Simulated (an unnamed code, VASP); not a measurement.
# Pt2Br3: VASP beside the unnamed code

```
Pt Br
1.0
     6.00829    0.00000    0.00000
    -3.00414    5.20333    0.00000
     0.00000    0.00000    4.87533
Pt Br
2 3
Direct
  0.00000 0.00000 0.24912
  0.00000 0.00000 0.75088
  0.00000 0.50000 0.50000
  0.50000 0.50000 0.50000
  0.50000 0.00000 0.50000
```

Alike in both runs: task relaxation of cell and atoms; functional PBE; k mesh 6 × 6 × 8; occupations gaussian, width 0.1 eV; no spin polarisation.

```csv
,VASP,unnamed code
version,VASP 6.6.1,unnamed code
potentials or method,"VASP PAW PBE potentials, release 64 (Pt, Br)","scalar-relativistic, plane waves, PAW"
plane-wave cutoff (eV),600,420
valence electrons in the cell,41,57
```

```csv
,VASP,unnamed code,unnamed code less VASP
"gap on the k mesh at the Fermi level, each at its own relaxed structure (eV)",none,none,-
relaxed volume (Å³/atom),30.34,30.42,+0.079
relaxed length of the cell vector where the two differ most in proportion (Å),6.008,6.017,+0.0085
```

A gap of «none» marks a metal or a gap that the smearing closes. VASP's potentials hold 41 valence electrons a cell and the unnamed code's 57, so a difference there can come from the potentials and not from the codes.

Neither program's run includes spin-orbit coupling.

How long it took:

|  | VASP | unnamed code |
| --- | --- | --- |
| wall time | not given | 41 s |
| run on | 1 core | 1 thread |
| processor | virtual AMD Turin | Arm Neoverse V1 |
| launch command | `mpirun -np 1 vasp_std > vasp.out` | `dft run input.yaml --threads 1 --pin off --max-ram 2560MiB --backend cpu --events-out ev --progress --plain --runs-dir out` |

Each run was timed once on a host shared with other jobs, which can slow it. The unnamed code's time covers its whole relaxation, of 4 steps. The unnamed code was a development build.
